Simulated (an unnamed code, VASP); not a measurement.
# Two plane-wave programs on Nb

Contents of POSCAR:

```
Nb
1.0
   -1.6046179555      1.6046179555      1.6046179555
    1.6046179555     -1.6046179555      1.6046179555
    1.6046179555      1.6046179555     -1.6046179555
Nb
1
Direct
    0.0000000000      0.0000000000      0.0000000000
```

INCAR.step1

```
SYSTEM = Nb
PREC     = Accurate       ! precision mode
ENCUT    = 550            ! plane-wave cutoff, eV
ISMEAR   = -1             ! smearing method
SIGMA    = 0.05           ! smearing width, eV
LREAL    = .FALSE.        ! projectors in reciprocal space
LASPH    = .TRUE.         ! aspherical terms in the spheres
NELM     = 200            ! most SCF steps
ISPIN    = 2              ! spin polarisation
MAGMOM   = 1              ! initial moments
LMAXMIX  = 4              ! l up to which the mixer works
NBANDS   = 16             ! bands
GGA      = PE             ! functional
ALGO     = Normal         ! electronic algorithm
EDIFF    = 1E-5           ! SCF threshold, eV
LWAVE    = .TRUE.         ! write WAVECAR
LCHARG   = .FALSE.        ! write CHGCAR
GGA_COMPAT= .FALSE.
```

INCAR.step2

```
SYSTEM = Nb
PREC     = Accurate       ! precision mode
ENCUT    = 550            ! plane-wave cutoff, eV
EDIFF    = 1E-6           ! SCF threshold, eV
ISMEAR   = -1             ! smearing method
SIGMA    = 0.05           ! smearing width, eV
LREAL    = .FALSE.        ! projectors in reciprocal space
LASPH    = .TRUE.         ! aspherical terms in the spheres
NELM     = 200            ! most SCF steps
ALGO     = Normal         ! electronic algorithm
ISIF     = 2              ! what is computed and relaxed
LWAVE    = .FALSE.        ! write WAVECAR
LCHARG   = .FALSE.        ! write CHGCAR
ISPIN    = 2              ! spin polarisation
MAGMOM   = 1              ! initial moments
LORBIT   = 11             ! projections on sites
LMAXMIX  = 4              ! l up to which the mixer works
METAGGA  = R2SCAN         ! meta-GGA
LMIXTAU  = .TRUE.       
NBANDS   = 16             ! bands
ISTART   = 1            
GGA_COMPAT= .FALSE.
```

The input KPOINTS:

```
Automatic mesh
0
G
  22 22 22
  0 0 0
```

Input for the unnamed code:

```yaml
crystal:
  lattice:
    - [-1.6046179549, 1.6046179549, 1.6046179549]
    - [1.6046179549, -1.6046179549, 1.6046179549]
    - [1.6046179549, 1.6046179549, -1.6046179549]
  atoms:
    - { symbol: Nb, position: [0.0, 0.0, 0.0], spin: 1.0 }
hamiltonian:
  xc: r2scan
  pseudopotentials:
    kind: paw
    paw:
      Nb: "pseudopotentials/Nb.paw"
basis:
  ecutwfc: 500
  fft_grid_basis: typed
kpoints:
  mp_grid: { grid: [22, 22, 22], shift: [0, 0, 0] }
magnetization:
  spin_polarized: true
scf:
  occupations: { method: fermi_dirac, width: 0.05 }
output:
  stress: true
```

Alike in both runs: task single point; functional r2SCAN; k mesh 22 × 22 × 22; occupations fermi-dirac, width 0.05 eV; collinear spin.

```csv
,VASP,unnamed code
version,VASP 6.6.1,unnamed code
potentials or method,"VASP PAW PBE potentials, release 64 (Nb_sv)","plane waves (500 eV) with PAW, scalar-relativistic"
plane-wave cutoff (eV),550,500
valence electrons in the cell,13,13
```

```csv
,VASP,unnamed code,unnamed code less VASP
pressure (GPa),17.6,17.7,+0.15
net moment per atom (μB),0.00,0.00,0.000
```

VASP's potentials were made for PBE, not for r2SCAN. With one functional, cell and mesh, what is left measures potentials, basis and numerics. The unnamed code's warnings: seeded moment not kept, stability check not made.
